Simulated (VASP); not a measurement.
# Rh (Im-3m) in VASP: single point with PBE

Aim: the single point of Rh with PBE.

Program: VASP 6.6.1. These are calculated values, not measurements. Logs are shortened: lines on timing, memory, paths and dates and some standing lists are left out, and cuts for length are marked.

## 1. The cell of the first run

It takes space group Im-3m (No. 229, cubic). The conventional cell has a = 3.077 Å, b = 3.077 Å, c = 3.077 Å, α = 90.00°, β = 90.00°, γ = 90.00°. Within 3.5 Å of Rh (site symmetry m-3m) lie 14 Rh at 2.66 to 3.08 Å.

This isn't the form of Rh at room conditions, which is fcc.

## 2. Single point, PBE, collinear spin, ferromagnetic start

INCAR

```
SYSTEM = Rh
PREC     = Accurate       ! precision mode
ENCUT    = 500            ! plane-wave cutoff, eV
EDIFF    = 1E-6           ! SCF threshold, eV
ISMEAR   = -1             ! smearing method
SIGMA    = 0.1            ! smearing width, eV
LREAL    = .FALSE.        ! projectors in reciprocal space
LASPH    = .TRUE.         ! aspherical terms in the spheres
NELM     = 200            ! most SCF steps
ALGO     = Normal         ! electronic algorithm
ISIF     = 2              ! what is computed and relaxed
LWAVE    = .FALSE.        ! write WAVECAR
LCHARG   = .FALSE.        ! write CHGCAR
ISPIN    = 2              ! spin polarisation
MAGMOM   = 0.29           ! initial moments
LORBIT   = 11             ! projections on sites
LMAXMIX  = 4              ! l up to which the mixer works
GGA      = PE             ! functional
NBANDS   = 18             ! bands
GGA_COMPAT= .FALSE.
```

KPOINTS

```
regular mesh
0
G
  8 8 8
  0 0 0
```

POSCAR

```
Rh
1.0
   -1.5382740000      1.5382740000      1.5382740000
    1.5382740000     -1.5382740000      1.5382740000
    1.5382740000      1.5382740000     -1.5382740000
Rh
1
Direct
    0.0000000000      0.0000000000      0.0000000000
```

Potentials or basis: VASP PAW PBE potentials, release 64 (Rh_pv).

Started as:

```console
$ cat potpaw_PBE.64/Rh_pv/POTCAR > POTCAR
$ mpirun -np 1 vasp_std > vasp.out
```

OUTCAR:

```text
SYSTEM = Rh
   PREC = Accurate
   ENCUT = 500
   EDIFF = 1E-6
   ISMEAR = -1
   LREAL = .FALSE.
   LASPH = .TRUE.
   NELM = 200
   ISIF = 2
   ISPIN = 2
   LORBIT = 11
   GGA = PE

 ion  position               nearest neighbor table
   1  0.000  0.000  0.000-

  LATTYP: Found a body centered cubic cell.
 ALAT       =     3.0765480000

  Lattice vectors:

 A1 = (  -1.5382740000,   1.5382740000,   1.5382740000)
 A2 = (   1.5382740000,  -1.5382740000,   1.5382740000)
 A3 = (   1.5382740000,   1.5382740000,  -1.5382740000)

Analysis of symmetry for initial positions (statically):
=====================================================================
 Subroutine PRICEL returns:
 Original cell was already a primitive cell.

 Routine SETGRP: Setting up the symmetry group for a
 body centered cubic supercell.

 Subroutine GETGRP returns: Found 48 space group operations
 (whereof 48 operations were pure point group operations)
 out of a pool of 48 trial point group operations.

The static configuration has the point symmetry O_h .

Analysis of symmetry for dynamics (positions and initial velocities):
=====================================================================
 Subroutine PRICEL returns:
 Original cell was already a primitive cell.

 Routine SETGRP: Setting up the symmetry group for a
 body centered cubic supercell.

 Subroutine GETGRP returns: Found 48 space group operations
 (whereof 48 operations were pure point group operations)
 out of a pool of 48 trial point group operations.

The dynamic configuration has the point symmetry O_h .

Analysis of structural, dynamic, and magnetic symmetry:
=====================================================================
 Subroutine PRICEL returns:
 Original cell was already a primitive cell.

 Routine SETGRP: Setting up the symmetry group for a
 body centered cubic supercell.

 Subroutine GETGRP returns: Found 48 space group operations
 (whereof 48 operations were pure point group operations)
 out of a pool of 48 trial point group operations.

The overall configuration has the point symmetry O_h .

 Subroutine INISYM returns: Found 48 space group operations
 (whereof 48 operations are pure point group operations),
 and found     1 'primitive' translations

----------------------------------------------------------------------------------------

                                     Primitive cell

  volume of cell :      14.5600

  direct lattice vectors                    reciprocal lattice vectors
    -1.538274000  1.538274000  1.538274000     0.000000000  0.325039622  0.325039622
     1.538274000 -1.538274000  1.538274000     0.325039622  0.000000000  0.325039622
     1.538274000  1.538274000 -1.538274000     0.325039622  0.325039622  0.000000000

  length of vectors
     2.664368724  2.664368724  2.664368724     0.459675442  0.459675442  0.459675442

  position of ions in fractional coordinates (direct lattice)
     0.000000000  0.000000000  0.000000000

  ion indices of the primitive-cell ions
   primitive index   ion index
                 1           1

----------------------------------------------------------------------------------------

 KPOINTS: regular mesh

Automatic generation of k-mesh.
 Grid dimensions read from file:
 generate k-points for:    8    8    8

 Generating k-lattice:

  Cartesian coordinates                     Fractional coordinates (reciprocal lattice)
     0.000000000  0.040629953  0.040629953     0.125000000  0.000000000  0.000000000
     0.040629953  0.000000000  0.040629953     0.000000000  0.125000000  0.000000000
     0.040629953  0.040629953  0.000000000     0.000000000  0.000000000  0.125000000

  Length of vectors
     0.057459430  0.057459430  0.057459430

  Shift w.r.t. Gamma in fractional coordinates (k-lattice)
     0.000000000  0.000000000  0.000000000

 Subroutine IBZKPT returns following result:
 ===========================================

 Found     29 irreducible k-points:

 Following reciprocal coordinates:
            Coordinates               Weight
  0.000000  0.000000  0.000000      1.000000
  0.125000  0.000000  0.000000     12.000000
  0.250000  0.000000  0.000000     12.000000
  0.375000  0.000000  0.000000     12.000000
  0.500000  0.000000  0.000000      6.000000
  0.125000  0.125000  0.000000     24.000000
[... 16 lines left out ...]
 -0.250000  0.250000  0.250000      6.000000
 -0.375000  0.375000  0.250000     24.000000
 [... further k-points ...]
   k-points           NKPTS =     29   k-points in BZ     NKDIM =     29   number of bands    NBANDS=     18
   number of dos      NEDOS =    301   number of ions     NIONS =      1
   total plane-waves  NPLWV =   8000
   dimension x,y,z NGX =    20 NGY =   20 NGZ =   20
   dimension x,y,z NGXF=    40 NGYF=   40 NGZF=   40
   ions per type =               1
   NGX,Y,Z   is equivalent  to a cutoff of  12.48, 12.48, 12.48 a.u.
   NGXF,Y,Z  is equivalent  to a cutoff of  24.96, 24.96, 24.96 a.u.
 SYSTEM =  Rh
   PREC   = accura    normal or accurate (medium, high low for compatibility)
   ISTART =      0    job   : 0-new  1-cont  2-samecut
   ICHARG =      2    charge: 1-file 2-atom 10-const
   ISPIN  =      2    spin polarized calculation?
   LNONCOLLINEAR =      F non collinear calculations
   LSORBIT =      F    spin-orbit coupling
   LASPH  =      T    aspherical Exc in radial PAW
   ENCUT  =  500.0 eV  36.75 Ry    6.06 a.u.   4.86  4.86  4.86*2*pi/ulx,y,z
   NELM   =    200;   NELMIN=  2; NELMDL= -5     # of ELM steps
   EDIFF  = 0.1E-05   stopping-criterion for ELM
   LREAL  =      F    real-space projection
   EDIFFG = 0.1E-04   stopping-criterion for IOM
   NSW    =      0    number of steps for IOM
   IBRION =     -1    ionic relax: 0-MD 1-quasi-New 2-CG
   NFREE  =      0    steps in history (QN), initial steepest desc. (CG)
   ISIF   =      2    stress and relaxation
   ISYM   =      2    0-nonsym 1-usesym 2-fastsym
   POTIM  = 0.5000    time-step for ionic-motion
   TEBEG  =    0.0;   TEEND  =   0.0 temperature during run
   PSTRESS=    0.0 pullay stress
   NELECT =      15.0000    total number of electrons
   NUPDOWN=      -1.0000    fix difference up-down
   EMIN   =  10.00;   EMAX   =-10.00  energy-range for DOS
   EFERMI =   0.00;   METHOD = LEGACY
   ISMEAR =    -1;   SIGMA  =   0.10  broadening in eV -4-tet -1-fermi 0-gaus
   EFERMI_NEDOS =   21; number of points for ismear=-14 and -15
   IALGO  =     38    algorithm
   IMIX   =      4    mixing-type and parameters
     AMIX     =   0.40;   BMIX     =  1.00
     AMIX_MAG =   1.60;   BMIX_MAG =  1.00
  volume/ion in A,a.u.               =      14.56        98.26
  Fermi-wavevector in a.u.,A,eV,Ry     =   1.653426  3.124523 37.195867  2.733819
  Thomas-Fermi vector in A             =   2.741867
   LORBIT       =     11    0 simple, 1 ext, 2 COOP (PROOUT), +10 PAW based schemes
   GGA     = PE    functional components
   LHFCALC =     F    Hartree Fock is set to
   AEXX    =    0.0000 exact exchange contribution
   IVDW    =     0    specifies the selected vdW correction
   LEPSILON=     F    determine dielectric tensor
   LRPA    =     F    only Hartree local field effects (RPA)
 spin polarized calculation
  energy-cutoff  :      500.00
  volume of cell :       14.56
 maximum number of plane-waves:       378
   NGX =  9   NGY =  9   NGZ =  9

 number of electron      15.0000006 magnetization       0.1293681

 Free energy of the ion-electron system (eV)
  ---------------------------------------------------
  ext. energy  EPLUGINS =         0.00000000
  ---------------------------------------------------
  free energy    TOTEN  =        -6.94025104 eV

  energy without entropy =       -6.86556946  energy(sigma->0) =       -6.90291025

 E-fermi :  10.7553     XC(G=0): -13.6474

 val. band max:       10.7379944215   @ k =   0.2500   0.2500   0.0000
 cond. band min:      10.7556232326   @ k =   0.2500   0.2500   0.2500
 fundamental gap:      0.0176288111
 Fermi energy:        10.7552766739

 spin component 1

 k-point     1 :       0.0000    0.0000    0.0000
  band No.  band energies     occupation
      1     -35.3021      1.00000
      2     -35.3021      1.00000
      3     -35.3021      1.00000
      4       3.3427      1.00000
      5       7.9628      1.00000
      6       7.9628      1.00000
[... 10 lines left out ...]
     17      41.2536      0.00000
     18      41.2536      0.00000

 k-point     2 :       0.1250    0.0000    0.0000
  band No.  band energies     occupation
      1     -35.3945      1.00000
      2     -35.3330      1.00000
      3     -35.3020      1.00000
      4       3.9497      1.00000
      5       7.7287      1.00000
      6       7.9534      1.00000
[... 10 lines left out ...]
     17      40.7914      0.00000
     18      45.5158      0.00000

 k-point     3 :       0.2500    0.0000    0.0000
  band No.  band energies     occupation
      1     -35.6134      1.00000
      2     -35.4069      1.00000
      3     -35.3018      1.00000
      4       5.1945      1.00000
      5       7.2051      1.00000
      6       8.1740      1.00000
[... 412 lines left out ...]
 k-point    23 :      -0.2500    0.2500    0.2500
  band No.  band energies     occupation
      1     -35.6211      1.00000
      2     -35.5187      1.00000
      3     -35.5187      1.00000
      4       6.5328      1.00000
      5       7.4261      1.00000
      6       8.6651      1.00000
[... 10 lines left out ...]
     17      41.6167      0.00000
     18      43.8302      0.00000

 k-point    24 :      -0.3750    0.3750    0.2500
  band No.  band energies     occupation
      1     -35.7607      1.00000
      2     -35.5968      1.00000
      3     -35.5335      1.00000
      4       6.3828      1.00000
      5       6.8285      1.00000
      6       8.6692      1.00000
[... 10 lines left out ...]
     17      41.3696      0.00000
     18      43.8188      0.00000

 [... further k-points ...]

 spin component 2

 k-point     1 :       0.0000    0.0000    0.0000
  band No.  band energies     occupation
      1     -35.1965      1.00000
      2     -35.1965      1.00000
      3     -35.1965      1.00000
      4       3.3584      1.00000
      5       8.0325      1.00000
      6       8.0325      1.00000
[... 10 lines left out ...]
     17      41.3199      0.00000
     18      41.3199      0.00000

 k-point     2 :       0.1250    0.0000    0.0000
  band No.  band energies     occupation
      1     -35.2891      1.00000
      2     -35.2274      1.00000
      3     -35.1964      1.00000
      4       3.9658      1.00000
      5       7.7972      1.00000
      6       8.0224      1.00000
[... 10 lines left out ...]
     17      40.8106      0.00000
     18      45.5428      0.00000

 k-point     3 :       0.2500    0.0000    0.0000
  band No.  band energies     occupation
      1     -35.5089      1.00000
      2     -35.3016      1.00000
      3     -35.1962      1.00000
      4       5.2222      1.00000
      5       7.2709      1.00000
      6       8.2336      1.00000
[... 412 lines left out ...]
 k-point    23 :      -0.2500    0.2500    0.2500
  band No.  band energies     occupation
      1     -35.5166      1.00000
      2     -35.4138      1.00000
      3     -35.4138      1.00000
      4       6.5812      1.00000
      5       7.5308      1.00000
      6       8.7323      1.00000
[... 10 lines left out ...]
     17      41.6408      0.00000
     18      43.8724      0.00000

 k-point    24 :      -0.3750    0.3750    0.2500
  band No.  band energies     occupation
      1     -35.6566      1.00000
      2     -35.4921      1.00000
      3     -35.4286      1.00000
      4       6.4657      1.00000
      5       6.9152      1.00000
      6       8.7367      1.00000
[... 10 lines left out ...]
     17      41.3992      0.00000
     18      43.8495      0.00000

 [... further k-points ...]

------------------------ aborting loop because EDIFF is reached ----------------------------------------

  FORCE on cell =-STRESS in cart. coord.  units (eV):
  Direction    XX          YY          ZZ          XY          YZ          ZX
  --------------------------------------------------------------------------------------
  -------------------------------------------------------------------------------------
  Total       -0.0692010     -0.0692010     -0.0692010      0.0000000      0.0000000      0.0000000
  in kB       -7.6148604     -7.6148604     -7.6148604      0.0000000      0.0000000      0.0000000
  external PRESSURE =      -7.6148604 kB  Pullay stress =       0.0000000 kB

 VOLUME and BASIS-vectors are now :
 -----------------------------------------------------------------------------
  energy-cutoff  :      500.00
  volume of cell :       14.56
      direct lattice vectors                 reciprocal lattice vectors
    -1.538274000  1.538274000  1.538274000     0.000000000  0.325039622  0.325039622
     1.538274000 -1.538274000  1.538274000     0.325039622  0.000000000  0.325039622
     1.538274000  1.538274000 -1.538274000     0.325039622  0.325039622  0.000000000

 POSITION                                       TOTAL-FORCE (eV/Angst)
 -----------------------------------------------------------------------------------
      0.00000      0.00000      0.00000        -0.000000      0.000000      0.000000
 -----------------------------------------------------------------------------------
    total drift:                                0.000000      0.000000      0.000000

  FREE ENERGIE OF THE ION-ELECTRON SYSTEM (eV)
  ---------------------------------------------------
  free  energy   TOTEN  =        -6.9402510387 eV

  energy  without entropy=       -6.8655694551  energy(sigma->0) =       -6.90291025

 total charge

# of ion       s       p       d       tot
------------------------------------------
    1        0.381   6.251   7.082  13.714

 magnetization (x)

# of ion       s       p       d       tot
------------------------------------------
    1        0.000  -0.001   0.131   0.130
```

Wall time 16 s (1 thread of Intel Xeon 8481C, shared host); peak memory 0.14 GiB.

Results:

- Free energy: -6.9403 eV
- Pressure: -0.8 GPa
- Net moment: 0.13 μB per cell
- Site moments: Rh +0.13 μB
- Valence electrons inside the program's atomic spheres: Rh 13.71

Levels at points of the mesh, in eV from the Fermi level:
Spin up:
```tsv
k point	band 6	band 7	band 8	band 9	band 10	band 11
(0.00, 0.00, 0.00)	-2.79	-2.79	-0.52	-0.52	18.39	18.39
(0.50, 0.00, 0.00)	-0.57	-0.20	1.32	1.43	8.88	14.51
(0.50, 0.50, 0.50)	0.95	0.95	0.95	9.26	9.26	9.26
```
Spin down:
| k point | band 3 | band 4 | band 5 | band 6 | band 7 | band 8 | band 9 | band 10 | band 11 | band 12 |
| --- | --- | --- | --- | --- | --- | --- | --- | --- | --- | --- |
| (0.00, 0.00, 0.00) | -45.95 | -7.40 | -2.72 | -2.72 | -2.72 | -0.38 | -0.38 | 18.40 | 18.40 | 18.40 |
| (0.50, 0.00, 0.00) | -45.95 | -5.49 | -4.15 | -0.46 | -0.06 | 1.33 | 1.51 | 8.94 | 14.52 | 18.05 |
| (0.50, 0.50, 0.50) | -46.40 | -5.45 | -5.45 | 1.03 | 1.03 | 1.03 | 9.27 | 9.27 | 9.27 | 18.62 |

Caveat: the k points lie up to 0.36 Å⁻¹ apart; a moment this small can come from the mesh or the smearing.
